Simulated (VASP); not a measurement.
# La3Y2F (P6/mmm) in VASP: notebook

La3Y2F is run at these levels: PBE; tasks: single point.

Program: VASP 6.6.1. These are calculated values, not measurements. Logs are shortened: lines on timing, memory, paths and dates and some standing lists are left out, and cuts for length are marked.

## (1) The cell of the first run

The structure is hexagonal, space group P6/mmm (No. 191). The conventional cell has a = 6.613 Å, b = 6.613 Å, c = 3.881 Å, α = 90.00°, β = 90.00°, γ = 120.00°. Within 3.6 Å of La (site symmetry mmm) lie 4 Y at 2.72 Å and 4 La at 3.31 Å. Y (site symmetry -6m2) has 6 La at 2.72 Å within 3.6 Å. Within 5.0 Å of F (site symmetry 6/mmm) lie 6 Y at 3.82 Å and 12 La at 3.83 Å and 2 F at 3.88 Å.

The cell was generated, and may not be a known phase.

## (2) Single point, PBE

Contents of INCAR:

```
ALGO = Normal
EDIFF = 1E-6
ENCUT = 520
GGA = PE
ISIF = 2
ISMEAR = 0
LASPH = True
LCHARG = False
LREAL = False
LWAVE = False
NBANDS = 40
NELM = 100
PREC = Accurate
SIGMA = 0.1
```

Contents of KPOINTS:

```
k-points
0
Gamma
  3 3 4
```

Contents of POSCAR:

```
La3Y2F
1.0
    6.6127714300      0.0000000000      0.0000000000
   -3.3063857100      5.7268280500      0.0000000000
    0.0000000000      0.0000000000      3.8811543000
La Y F
3 2 1
Direct
    0.0000000000      0.5000000000      0.0000000000
    0.5000000000      0.5000000000      0.0000000000
    0.5000000000      0.0000000000      0.0000000000
    0.6666666700      0.3333333300      0.5000000000
    0.3333333300      0.6666666700      0.5000000000
    0.0000000000      0.0000000000      0.5000000000
```

Potentials or basis: VASP PAW PBE potentials, release 64 (La, Y_sv, F).

Command:

```
$ cat potpaw_PBE.64/La/POTCAR potpaw_PBE.64/Y_sv/POTCAR potpaw_PBE.64/F/POTCAR > POTCAR
$ mpirun -np 1 vasp_std > vasp.out
```

OUTCAR:

```text
EDIFF = 1E-6
   ENCUT = 520
   GGA = PE
   ISIF = 2
   ISMEAR = 0
   LASPH = True
   LREAL = False
   NELM = 100
   PREC = Accurate

 ion  position               nearest neighbor table
   1  0.000  0.500  0.000-   4 2.72   5 2.72   4 2.72   5 2.72   2 3.31   2 3.31   3 3.31   3 3.31

   2  0.500  0.500  0.000-   4 2.72   5 2.72   4 2.72   5 2.72   3 3.31   3 3.31   1 3.31   1 3.31

   3  0.500  0.000  0.000-   4 2.72   5 2.72   4 2.72   5 2.72   2 3.31   2 3.31   1 3.31   1 3.31

   4  0.667  0.333  0.500-   3 2.72   3 2.72   1 2.72   1 2.72   2 2.72   2 2.72   5 3.82   5 3.82
                             5 3.82
   5  0.333  0.667  0.500-   3 2.72   3 2.72   1 2.72   1 2.72   2 2.72   2 2.72   4 3.82   4 3.82
                             4 3.82
   6  0.000  0.000  0.500-

  LATTYP: Found a hexagonal cell.
 ALAT       =     6.6127714300
 C/A-ratio  =     0.5869179573

  Lattice vectors:

 A1 = (   6.6127714300,   0.0000000000,   0.0000000000)
 A2 = (  -3.3063857100,   5.7268280500,   0.0000000000)
 A3 = (   0.0000000000,   0.0000000000,   3.8811543000)

Analysis of symmetry for initial positions (statically):
=====================================================================
 Subroutine PRICEL returns:
 Original cell was already a primitive cell.

 Routine SETGRP: Setting up the symmetry group for a
 hexagonal supercell.

 Subroutine GETGRP returns: Found 24 space group operations
 (whereof 24 operations were pure point group operations)
 out of a pool of 24 trial point group operations.

The static configuration has the point symmetry D_6h.

Analysis of symmetry for dynamics (positions and initial velocities):
=====================================================================
 Subroutine PRICEL returns:
 Original cell was already a primitive cell.

 Routine SETGRP: Setting up the symmetry group for a
 hexagonal supercell.

 Subroutine GETGRP returns: Found 24 space group operations
 (whereof 24 operations were pure point group operations)
 out of a pool of 24 trial point group operations.

The dynamic configuration has the point symmetry D_6h.

 Subroutine INISYM returns: Found 24 space group operations
 (whereof 24 operations are pure point group operations),
 and found     1 'primitive' translations

----------------------------------------------------------------------------------------

                                     Primitive cell

  volume of cell :     146.9801

  direct lattice vectors                    reciprocal lattice vectors
     6.612771430  0.000000000  0.000000000     0.151222526  0.087308366  0.000000000
    -3.306385710  5.726828050  0.000000000     0.000000000  0.174616732  0.000000000
     0.000000000  0.000000000  3.881154300     0.000000000  0.000000000  0.257655306

  length of vectors
     6.612771430  6.612771429  3.881154300     0.174616732  0.174616732  0.257655306

  position of ions in fractional coordinates (direct lattice)
     0.000000000  0.500000000  0.000000000
     0.500000000  0.500000000  0.000000000
     0.500000000  0.000000000  0.000000000
     0.666666670  0.333333330  0.500000000
     0.333333330  0.666666670  0.500000000
     0.000000000  0.000000000  0.500000000

  ion indices of the primitive-cell ions
   primitive index   ion index
                 1           1
                 2           2
                 3           3
                 4           4
                 5           5
                 6           6

----------------------------------------------------------------------------------------

 KPOINTS: k-points

Automatic generation of k-mesh.
 Grid dimensions read from file:
 generate k-points for:    3    3    4

 Generating k-lattice:

  Cartesian coordinates                     Fractional coordinates (reciprocal lattice)
     0.050407509  0.029102789  0.000000000     0.333333333  0.000000000  0.000000000
     0.000000000  0.058205577  0.000000000     0.000000000  0.333333333  0.000000000
     0.000000000  0.000000000  0.064413827     0.000000000  0.000000000  0.250000000

  Length of vectors
     0.058205577  0.058205577  0.064413827

  Shift w.r.t. Gamma in fractional coordinates (k-lattice)
     0.000000000  0.000000000  0.000000000

 Subroutine IBZKPT returns following result:
 ===========================================

 Found      9 irreducible k-points:

 Following reciprocal coordinates:
            Coordinates               Weight
  0.000000  0.000000  0.000000      1.000000
  0.333333 -0.000000  0.000000      6.000000
  0.333333  0.333333  0.000000      2.000000
  0.000000  0.000000  0.250000      2.000000
  0.333333 -0.000000  0.250000     12.000000
  0.333333  0.333333  0.250000      4.000000
  0.000000  0.000000  0.500000      1.000000
  0.333333 -0.000000  0.500000      6.000000
  0.333333  0.333333  0.500000      2.000000
   k-points           NKPTS =      9   k-points in BZ     NKDIM =      9   number of bands    NBANDS=     40
   number of dos      NEDOS =    301   number of ions     NIONS =      6
   total plane-waves  NPLWV =  75000
   dimension x,y,z NGX =    50 NGY =   50 NGZ =   30
   dimension x,y,z NGXF=   100 NGYF=  100 NGZF=   60
   ions per type =               3   2   1
   NGX,Y,Z   is equivalent  to a cutoff of  12.57, 12.57, 12.85 a.u.
   NGXF,Y,Z  is equivalent  to a cutoff of  25.14, 25.14, 25.70 a.u.
 SYSTEM =  unknown system
   PREC   = accura    normal or accurate (medium, high low for compatibility)
   ISTART =      0    job   : 0-new  1-cont  2-samecut
   ICHARG =      2    charge: 1-file 2-atom 10-const
   ISPIN  =      1    spin polarized calculation?
   LNONCOLLINEAR =      F non collinear calculations
   LSORBIT =      F    spin-orbit coupling
   LASPH  =      T    aspherical Exc in radial PAW
   ENCUT  =  520.0 eV  38.22 Ry    6.18 a.u.  12.30 12.30  7.22*2*pi/ulx,y,z
   NELM   =    100;   NELMIN=  2; NELMDL= -5     # of ELM steps
   EDIFF  = 0.1E-05   stopping-criterion for ELM
   LREAL  =      F    real-space projection
   EDIFFG = 0.1E-04   stopping-criterion for IOM
   NSW    =      0    number of steps for IOM
   IBRION =     -1    ionic relax: 0-MD 1-quasi-New 2-CG
   NFREE  =      0    steps in history (QN), initial steepest desc. (CG)
   ISIF   =      2    stress and relaxation
   ISYM   =      2    0-nonsym 1-usesym 2-fastsym
   POTIM  = 0.5000    time-step for ionic-motion
   TEBEG  =    0.0;   TEEND  =   0.0 temperature during run
   PSTRESS=    0.0 pullay stress
   NELECT =      62.0000    total number of electrons
   NUPDOWN=      -1.0000    fix difference up-down
   EMIN   =  10.00;   EMAX   =-10.00  energy-range for DOS
   EFERMI =   0.00;   METHOD = LEGACY
   ISMEAR =     0;   SIGMA  =   0.10  broadening in eV -4-tet -1-fermi 0-gaus
   EFERMI_NEDOS =   21; number of points for ismear=-14 and -15
   IALGO  =     38    algorithm
   IMIX   =      4    mixing-type and parameters
     AMIX     =   0.40;   BMIX     =  1.00
     AMIX_MAG =   1.60;   BMIX_MAG =  1.00
  volume/ion in A,a.u.               =      24.50       165.31
  Fermi-wavevector in a.u.,A,eV,Ry     =   1.227776  2.320161 20.509890  1.507434
  Thomas-Fermi vector in A             =   2.362727
   LORBIT       =      0    0 simple, 1 ext, 2 COOP (PROOUT), +10 PAW based schemes
   GGA     = PE    functional components
   LHFCALC =     F    Hartree Fock is set to
   AEXX    =    0.0000 exact exchange contribution
   IVDW    =     0    specifies the selected vdW correction
   LEPSILON=     F    determine dielectric tensor
   LRPA    =     F    only Hartree local field effects (RPA)
 non-spin polarized calculation
 Gauss-broadening in eV      SIGMA  =   0.10
  energy-cutoff  :      520.00
  volume of cell :      146.98
 maximum number of plane-waves:      3972
 NGX is ok and might be reduce to    50

 number of electron      62.0000000 magnetization

 Free energy of the ion-electron system (eV)
  ---------------------------------------------------
  ext. energy  EPLUGINS =         0.00000000
  ---------------------------------------------------
  free energy    TOTEN  =       -21.13225374 eV

  energy without entropy =      -21.06797295  energy(sigma->0) =      -21.10011335

 E-fermi :   7.1456     XC(G=0): -10.0296

 val. band max:        7.1436613007   @ k =   0.3333  -0.0000   0.2500
 cond. band min:       7.1464399900   @ k =   0.3333  -0.0000   0.0000
 fundamental gap:      0.0027786894
 Fermi energy:         7.1456389367

 k-point     1 :       0.0000    0.0000    0.0000
  band No.  band energies     occupation
      1     -34.5734      2.00000
      2     -34.5123      2.00000
      3     -25.1552      2.00000
      4     -24.9771      2.00000
      5     -24.9771      2.00000
      6     -15.5945      2.00000
[... 32 lines left out ...]
     39       9.7154      0.00000
     40       9.7155      0.00000

 k-point     2 :       0.3333   -0.0000    0.0000
  band No.  band energies     occupation
      1     -34.5605      2.00000
      2     -34.5253      2.00000
      3     -25.1184      2.00000
      4     -25.0161      2.00000
      5     -24.9779      2.00000
      6     -15.5074      2.00000
[... 32 lines left out ...]
     39       9.5505      0.00000
     40       9.5655      0.00000

 k-point     3 :       0.3333    0.3333    0.0000
  band No.  band energies     occupation
      1     -34.5429      2.00000
      2     -34.5429      2.00000
      3     -25.0676      2.00000
      4     -25.0676      2.00000
      5     -24.9788      2.00000
      6     -15.3824      2.00000
[... 208 lines left out ...]
  band No.  band energies     occupation
      1     -34.5122      2.00000
      2     -34.4919      2.00000
      3     -25.3052      2.00000
      4     -24.9856      2.00000
      5     -24.8577      2.00000
      6     -15.9052      2.00000
[... 32 lines left out ...]
     39       9.3714      0.00000
     40       9.5598      0.00000

 k-point     9 :       0.3333    0.3333    0.5000
  band No.  band energies     occupation
      1     -34.5021      2.00000
      2     -34.5021      2.00000
      3     -25.1504      2.00000
      4     -25.1504      2.00000
      5     -24.8584      2.00000
      6     -15.4948      2.00000
[... 32 lines left out ...]
     39       9.5739      0.00000
     40       9.6329      0.00000

------------------------ aborting loop because EDIFF is reached ----------------------------------------

  FORCE on cell =-STRESS in cart. coord.  units (eV):
  Direction    XX          YY          ZZ          XY          YZ          ZX
  --------------------------------------------------------------------------------------
  -------------------------------------------------------------------------------------
  Total       15.4521239     15.4521239     30.1571625      0.0000000      0.0000000      0.0000000
  in kB      168.4380483    168.4380485    328.7323884      0.0000001      0.0000000      0.0000000
  external PRESSURE =     221.8694951 kB  Pullay stress =       0.0000000 kB

 VOLUME and BASIS-vectors are now :
 -----------------------------------------------------------------------------
  energy-cutoff  :      520.00
  volume of cell :      146.98
      direct lattice vectors                 reciprocal lattice vectors
     6.612771430  0.000000000  0.000000000     0.151222526  0.087308366  0.000000000
    -3.306385710  5.726828050  0.000000000     0.000000000  0.174616732  0.000000000
     0.000000000  0.000000000  3.881154300     0.000000000  0.000000000  0.257655306

 POSITION                                       TOTAL-FORCE (eV/Angst)
 -----------------------------------------------------------------------------------
     -1.65319      2.86341      0.00000         0.000000      0.000000      0.000000
      1.65319      2.86341      0.00000         0.000000      0.000000      0.000000
      3.30639      0.00000      0.00000         0.000000      0.000000      0.000000
      3.30639      1.90894      1.94058         0.000000      0.000000      0.000000
     -0.00000      3.81789      1.94058        -0.000000      0.000000      0.000000
      0.00000      0.00000      1.94058         0.000000      0.000000      0.000000
 -----------------------------------------------------------------------------------
    total drift:                               -0.000000      0.000000     -0.000000

  FREE ENERGIE OF THE ION-ELECTRON SYSTEM (eV)
  ---------------------------------------------------
  free  energy   TOTEN  =       -21.1322537419 eV

  energy  without entropy=      -21.0679729494  energy(sigma->0) =      -21.10011335
```

It took 2.3 min on 1 thread of Intel Xeon Platinum 8259CL at 2.50GHz (Skylake/Cascade Lake), shared host; peak memory 0.29 GiB.

What came out:

```yaml
Free_energy: -21.1323 eV
Pressure: 22.2 GPa
Band_gap_on_the_k_mesh: zero (bands 31 and 32 overlap by 0.37 eV)
```

Caveat: the k points lie up to 0.40 Å⁻¹ apart; spin-orbit coupling is left out, which moves the levels of the heavy elements.

## (3) Single point, PBE

This run uses another cell than the first one, of 36.12 Å³/atom.

Contents of INCAR:

```
SYSTEM = La3Y2F
ALGO = Normal ; EDIFF = 1E-7
ENCUT = 520 ; GGA = PE
ISIF = 2 ; ISMEAR = 0
LASPH = .True. ; LCHARG = .False.
LREAL = .False. ; LWAVE = .False.
NBANDS = 40 ; NELM = 80
PREC = Accurate ; SIGMA = 0.1
```

Contents of KPOINTS:

```
k-points
0
Gamma
  3 3 4
  0 0 0
```

Contents of POSCAR:

```
La3Y2F
1.0
    6.4090014562     -0.0000000028      0.0000000000
   -3.2045007257      5.5503580753      0.0000000000
    0.0000000000      0.0000000000      6.0920065544
La Y F
3 2 1
Direct
    0.0000000000      0.5000000000      0.0000000000
    0.5000000000      0.5000000000      0.0000000000
    0.5000000000      0.0000000000      0.0000000000
    0.6666666667      0.3333333333      0.5000000000
    0.3333333333      0.6666666667      0.5000000000
    0.0000000000      0.0000000000      0.5000000000
```

Potentials or basis: VASP PAW PBE potentials, release 64 (La, Y_sv, F).

Command:

```
$ cat potpaw_PBE.64/La/POTCAR potpaw_PBE.64/Y_sv/POTCAR potpaw_PBE.64/F/POTCAR > POTCAR
$ mpirun -np 1 vasp_std > vasp.out
```

It took 4 min on 1 thread of Intel Xeon Platinum 8259CL at 2.50GHz (Skylake/Cascade Lake), shared host; peak memory 0.36 GiB.

Results (log left out):

```yaml
Free_energy: -27.1792 eV
Pressure: 0.0 GPa
Band_gap_on_the_k_mesh: zero (bands 31 and 32 overlap by 0.43 eV)
```

Levels at points of the mesh, in eV from the Fermi level:
| k point | band 27 | band 28 | band 29 | band 30 | band 31 | band 32 | band 33 | band 34 | band 35 | band 36 |
| --- | --- | --- | --- | --- | --- | --- | --- | --- | --- | --- |
| (0.00, 0.00, 0.00) | -1.38 | -0.73 | -0.51 | -0.51 | -0.31 | -0.31 | 0.01 | 0.01 | 0.58 | 0.93 |
| (0.00, 0.00, 0.50) | -1.54 | -0.79 | -0.79 | -0.76 | 0.06 | 0.06 | 0.10 | 0.10 | 0.25 | 0.64 |

Caveat: the k points lie up to 0.38 Å⁻¹ apart; spin-orbit coupling is left out, which moves the levels of the heavy elements.
